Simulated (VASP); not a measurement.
Here is a VASP 6.6.1 calculation.

The input INCAR:

```
  ALGO = Normal
  EDIFF = 1E-6
  ENCUT = 520
  GGA = PE
  ISIF = 2
  ISMEAR = -1
  LASPH = True
  LCHARG = True
  LELF = True
  LREAL = False
  LVHAR = True
  LWAVE = False
  NBANDS = 30
  NELM = 100
  PREC = Accurate
  SIGMA = 0.02
```

Contents of KPOINTS:

```
k-points
0
Gamma
  6 6 6
```

POSCAR

```
RbGeF3
1.0
    4.4243601843      0.0884872037      0.0000000000
    0.0884872037      4.4243601843      0.0000000000
    0.0000000000      0.0000000000      4.4243601843
Rb Ge F
1 1 3
Direct
    0.0000000000      0.0000000000      0.0000000000
    0.5000000000      0.5000000000      0.5000000000
    0.5000000000      0.5000000000      0.0000000000
    0.5000000000      0.0000000000      0.5000000000
    0.0000000000      0.5000000000      0.5000000000
```

Potentials or basis: VASP PAW PBE potentials, release 64 (Rb_sv, Ge_d, F).

Command:

```sh
$ cat potpaw_PBE.64/Rb_sv/POTCAR potpaw_PBE.64/Ge_d/POTCAR potpaw_PBE.64/F/POTCAR > POTCAR
$ mpirun -np 1 vasp_std > vasp.out
```

Problem. What does it give for the pressure?

Solution. 2.4 GPa.

Problem. Estimate the band gap on the k mesh.

Solution. 1.67 eV.

Stress tensor (GPa, compression positive):
```
 2.43 -0.68  0.00
-0.68  2.43  0.00
 0.00  0.00  2.43
```

Caveat: the cell differs from its parent crystal (shear xy strain +4.0%). A k mesh can miss the band edges.

The PBE single point behind this (5 atoms in its input) took 46 s (wall time) on one MPI rank of Intel Xeon 6975P-C (Granite Rapids). The host was shared with other jobs.
